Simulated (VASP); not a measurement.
# WC (Cm) in VASP: a series of runs, part 2 of 2

VASP 6.6.1. The steps go on from the part before.

### Step 3. Single point, PBEsol

INCAR reads:

```
ALGO = Normal ; EDIFF = 1E-7
ENCUT = 520 ; GGA = PS
ISIF = 2 ; ISMEAR = 1
LASPH = True ; LCHARG = False
LREAL = False ; LWAVE = False
NBANDS = 16 ; NELM = 100
PREC = Accurate ; SIGMA = 0.2
```

KPOINTS reads:

```
k-points
0
Gamma
  18 18 16
```

POSCAR reads:

```
WC
1.0
    2.9005014360      0.0000000000      0.0000000000
   -1.4502507180      2.5119079273      0.0000000000
    0.0000000000      0.0000000000      2.8290000000
W C
1 1
Direct
    0.0000000000      0.0000000000      0.0000000000
    0.7122859221      0.3561429610      0.5342144415
```

Potentials or basis: VASP PAW PBE potentials, release 64 (W_sv, C).

Started as:

```bash
cat potpaw_PBE.64/W_sv/POTCAR potpaw_PBE.64/C/POTCAR > POTCAR
mpirun -np 1 vasp_std > vasp.out
```

OUTCAR:

```text
EDIFF = 1E-7
   ENCUT = 520
   GGA = PS
   ISIF = 2
   ISMEAR = 1
   LASPH = True
   LREAL = False
   NELM = 100
   PREC = Accurate

 ion  position               nearest neighbor table
   1  0.000  0.000  0.000-   2 2.09   2 2.09   2 2.22   2 2.22   2 2.22   2 2.34
   2  0.712  0.356  0.534-   1 2.09   1 2.09   1 2.22   1 2.22   1 2.22   1 2.34

  LATTYP: Found a hexagonal cell.
 ALAT       =     2.9005014360
 C/A-ratio  =     0.9753485949

  Lattice vectors:

 A1 = (   2.9005014360,   0.0000000000,   0.0000000000)
 A2 = (  -1.4502507180,   2.5119079273,   0.0000000000)
 A3 = (   0.0000000000,   0.0000000000,   2.8290000000)

Analysis of symmetry for initial positions (statically):
=====================================================================
 Subroutine PRICEL returns:
 Original cell was already a primitive cell.

 Routine SETGRP: Setting up the symmetry group for a
 hexagonal supercell.

 Subroutine GETGRP returns: Found  2 space group operations
 (whereof  2 operations were pure point group operations)
 out of a pool of 24 trial point group operations.

The static configuration has the point symmetry C_1h.

Analysis of symmetry for dynamics (positions and initial velocities):
=====================================================================
 Subroutine PRICEL returns:
 Original cell was already a primitive cell.

 Routine SETGRP: Setting up the symmetry group for a
 hexagonal supercell.

 Subroutine GETGRP returns: Found  2 space group operations
 (whereof  2 operations were pure point group operations)
 out of a pool of 24 trial point group operations.

The dynamic configuration has the point symmetry C_1h.

 Subroutine INISYM returns: Found  2 space group operations
 (whereof  2 operations are pure point group operations),
 and found     1 'primitive' translations

----------------------------------------------------------------------------------------

                                     Primitive cell

  volume of cell :      20.6115

  direct lattice vectors                    reciprocal lattice vectors
     2.900501436  0.000000000  0.000000000     0.344767973  0.199051882  0.000000000
    -1.450250718  2.511907927  0.000000000     0.000000000  0.398103764  0.000000000
     0.000000000  0.000000000  2.829000000     0.000000000  0.000000000  0.353481796

  length of vectors
     2.900501436  2.900501436  2.829000000     0.398103764  0.398103764  0.353481796

  position of ions in fractional coordinates (direct lattice)
     0.000000000  0.000000000  0.000000000
     0.712285922  0.356142961  0.534214441

  ion indices of the primitive-cell ions
   primitive index   ion index
                 1           1
                 2           2

----------------------------------------------------------------------------------------

 KPOINTS: k-points

Automatic generation of k-mesh.
 Grid dimensions read from file:
 generate k-points for:   18   18   16

 Generating k-lattice:

  Cartesian coordinates                     Fractional coordinates (reciprocal lattice)
     0.019153776  0.011058438  0.000000000     0.055555556  0.000000000  0.000000000
     0.000000000  0.022116876  0.000000000     0.000000000  0.055555556  0.000000000
     0.000000000  0.000000000  0.022092612     0.000000000  0.000000000  0.062500000

  Length of vectors
     0.022116876  0.022116876  0.022092612

  Shift w.r.t. Gamma in fractional coordinates (k-lattice)
     0.000000000  0.000000000  0.000000000

 Subroutine IBZKPT returns following result:
 ===========================================

 Found   1379 irreducible k-points:

 Following reciprocal coordinates:
            Coordinates               Weight
  0.000000  0.000000  0.000000      1.000000
  0.055556  0.000000  0.000000      2.000000
  0.000000  0.055556  0.000000      4.000000
  0.111111  0.000000  0.000000      2.000000
  0.000000  0.111111  0.000000      4.000000
  0.166667  0.000000  0.000000      2.000000
[... 16 lines left out ...]
 -0.055556  0.166667  0.000000      4.000000
 -0.166667  0.111111  0.000000      4.000000
 [... further k-points ...]
   k-points           NKPTS =   1379   k-points in BZ     NKDIM =   1379   number of bands    NBANDS=     16
   number of dos      NEDOS =    301   number of ions     NIONS =      2
   total plane-waves  NPLWV =  13824
   dimension x,y,z NGX =    24 NGY =   24 NGZ =   24
   dimension x,y,z NGXF=    48 NGYF=   48 NGZF=   48
   ions per type =               1   1
   NGX,Y,Z   is equivalent  to a cutoff of  13.76, 13.76, 14.10 a.u.
   NGXF,Y,Z  is equivalent  to a cutoff of  27.51, 27.51, 28.21 a.u.
 SYSTEM =  unknown system
   PREC   = accura    normal or accurate (medium, high low for compatibility)
   ISTART =      0    job   : 0-new  1-cont  2-samecut
   ICHARG =      2    charge: 1-file 2-atom 10-const
   ISPIN  =      1    spin polarized calculation?
   LNONCOLLINEAR =      F non collinear calculations
   LSORBIT =      F    spin-orbit coupling
   LASPH  =      T    aspherical Exc in radial PAW
   ENCUT  =  520.0 eV  38.22 Ry    6.18 a.u.   5.39  5.39  5.26*2*pi/ulx,y,z
   NELM   =    100;   NELMIN=  2; NELMDL= -5     # of ELM steps
   EDIFF  = 0.1E-06   stopping-criterion for ELM
   LREAL  =      F    real-space projection
   EDIFFG = 0.1E-05   stopping-criterion for IOM
   NSW    =      0    number of steps for IOM
   IBRION =     -1    ionic relax: 0-MD 1-quasi-New 2-CG
   NFREE  =      0    steps in history (QN), initial steepest desc. (CG)
   ISIF   =      2    stress and relaxation
   ISYM   =      2    0-nonsym 1-usesym 2-fastsym
   POTIM  = 0.5000    time-step for ionic-motion
   TEBEG  =    0.0;   TEEND  =   0.0 temperature during run
   PSTRESS=    0.0 pullay stress
   NELECT =      18.0000    total number of electrons
   NUPDOWN=      -1.0000    fix difference up-down
   EMIN   =  10.00;   EMAX   =-10.00  energy-range for DOS
   EFERMI =   0.00;   METHOD = LEGACY
   ISMEAR =     1;   SIGMA  =   0.20  broadening in eV -4-tet -1-fermi 0-gaus
   EFERMI_NEDOS =   21; number of points for ismear=-14 and -15
   IALGO  =     38    algorithm
   IMIX   =      4    mixing-type and parameters
     AMIX     =   0.40;   BMIX     =  1.00
     AMIX_MAG =   1.60;   BMIX_MAG =  1.00
  volume/ion in A,a.u.               =      10.31        69.55
  Fermi-wavevector in a.u.,A,eV,Ry     =   1.564813  2.957068 33.315762  2.448639
  Thomas-Fermi vector in A             =   2.667381
   LORBIT       =      0    0 simple, 1 ext, 2 COOP (PROOUT), +10 PAW based schemes
   GGA     = PS    functional components
   LHFCALC =     F    Hartree Fock is set to
   AEXX    =    0.0000 exact exchange contribution
   IVDW    =     0    specifies the selected vdW correction
   LEPSILON=     F    determine dielectric tensor
   LRPA    =     F    only Hartree local field effects (RPA)
 non-spin polarized calculation
 Methfessel and Paxton  Order N= 1 SIGMA  =   0.20
  energy-cutoff  :      520.00
  volume of cell :       20.61
 maximum number of plane-waves:       580
 NGX is ok and might be reduce to    24

 number of electron      18.0000001 magnetization

 Free energy of the ion-electron system (eV)
  ---------------------------------------------------
  ext. energy  EPLUGINS =         0.00000000
  ---------------------------------------------------
  free energy    TOTEN  =       -23.72989689 eV

  energy without entropy =      -23.73042692  energy(sigma->0) =      -23.73007357

 E-fermi :  11.0481     XC(G=0): -13.9563

 val. band max:       11.0476852103   @ k =   0.0000   0.5000   0.4375
 cond. band min:      11.0638616468   @ k =   0.4444   0.1111   0.3750
 fundamental gap:      0.0161764365
 Fermi energy:        11.0481304934

 k-point     1 :       0.0000    0.0000    0.0000
  band No.  band energies     occupation
      1     -62.8635      2.00000
      2     -26.8603      2.00000
      3     -26.7582      2.00000
      4     -26.7545      2.00000
      5      -3.4505      2.00000
      6       6.4868      2.00000
[... 8 lines left out ...]
     15      25.1135      0.00000
     16      27.1722      0.00000
[... 419 lines left out ...]
 k-point    24 :      -0.1667    0.1111    0.0000
  band No.  band energies     occupation
      1     -62.8515      2.00000
      2     -26.9294      2.00000
      3     -26.8372      2.00000
      4     -26.7988      2.00000
      5      -2.8943      2.00000
      6       6.3353      2.00000
[... 8 lines left out ...]
     15      24.5792      0.00000
     16      28.3883      0.00000

 [... further k-points ...]

------------------------ aborting loop because EDIFF is reached ----------------------------------------

  FORCE on cell =-STRESS in cart. coord.  units (eV):
  Direction    XX          YY          ZZ          XY          YZ          ZX
  --------------------------------------------------------------------------------------
  -------------------------------------------------------------------------------------
  Total        0.1194934      0.8194563      0.8654883     -0.6061857      0.2450932      0.4245137
  in kB        9.2884836     63.6981263     67.2762891    -47.1201327     19.0516270     32.9983769
  external PRESSURE =      46.7542997 kB  Pullay stress =       0.0000000 kB

 VOLUME and BASIS-vectors are now :
 -----------------------------------------------------------------------------
  energy-cutoff  :      520.00
  volume of cell :       20.61
      direct lattice vectors                 reciprocal lattice vectors
     2.900501436  0.000000000  0.000000000     0.344767973  0.199051882  0.000000000
    -1.450250718  2.511907927  0.000000000     0.000000000  0.398103764  0.000000000
     0.000000000  0.000000000  2.829000000     0.000000000  0.000000000  0.353481796

 POSITION                                       TOTAL-FORCE (eV/Angst)
 -----------------------------------------------------------------------------------
      0.00000      0.00000      0.00000         1.485225      0.857495      1.479845
      1.54949      0.89460      1.51129        -1.485225     -0.857495     -1.479845
 -----------------------------------------------------------------------------------
    total drift:                               -0.000041     -0.000023     -0.000050

  FREE ENERGIE OF THE ION-ELECTRON SYSTEM (eV)
  ---------------------------------------------------
  free  energy   TOTEN  =       -23.7298968879 eV

  energy  without entropy=      -23.7304269196  energy(sigma->0) =      -23.73007357
```

OSZICAR:

```text
N       E                     dE             d eps       ncg     rms          rms(c)
DAV:   1     0.109150553832E+03    0.10915E+03   -0.93362E+03 44232   0.125E+03
DAV:   2    -0.234173146351E+02   -0.13257E+03   -0.12805E+03 52200   0.338E+02
DAV:   3    -0.266304398081E+02   -0.32131E+01   -0.32018E+01 49352   0.500E+01
DAV:   4    -0.266470059047E+02   -0.16566E-01   -0.16565E-01 56584   0.402E+00
DAV:   5    -0.266471248518E+02   -0.11895E-03   -0.11895E-03 49344   0.324E-01    0.340E+01
DAV:   6    -0.238324287412E+02    0.28147E+01   -0.53683E+00 54152   0.251E+01    0.955E+00
DAV:   7    -0.237638023371E+02    0.68626E-01   -0.38752E-01 45528   0.486E+00    0.653E+00
DAV:   8    -0.237308221274E+02    0.32980E-01   -0.62092E-02 52136   0.205E+00    0.837E-01
DAV:   9    -0.237300472894E+02    0.77484E-03   -0.24424E-03 47784   0.387E-01    0.118E-01
DAV:  10    -0.237298972182E+02    0.15007E-03   -0.26882E-04 56904   0.196E-01    0.381E-02
DAV:  11    -0.237298973388E+02   -0.12056E-06   -0.12297E-05 49648   0.347E-02    0.772E-03
DAV:  12    -0.237298969354E+02    0.40335E-06   -0.17500E-06 49896   0.110E-02    0.140E-03
DAV:  13    -0.237298968879E+02    0.47530E-07   -0.82894E-08 33040   0.264E-03
   1 F= -.23729897E+02 E0= -.23730074E+02  d E =0.530032E-03
```

Wall time 2.5 min (1 thread of Intel Xeon Platinum 8559C (Emerald Rapids), shared host); peak memory 0.52 GiB.

What came out:

| Property | Result |
| --- | --- |
| Free energy | -23.7299 eV |
| Pressure | 4.7 GPa |
| Largest force | 2.265 eV/Å |
| Band gap on the k mesh | zero (bands 9 and 10 overlap by 1.28 eV) |

Forces in eV/Å, atoms in the order of the input:
```
W    1.485  0.857  1.480
C   -1.485 -0.857 -1.480
```

Caveat: the cell differs from its parent crystal (all C atoms moved -0.150 Å, as atom 2 towards its neighbour atom 1 (W) at 2.192 Å); the stress differs along the axes, from 1 to 7 GPa; the PAW data sets were made with another functional, which shifts forces and pressure a little; spin-orbit coupling is left out, which moves the levels of the heavy elements.
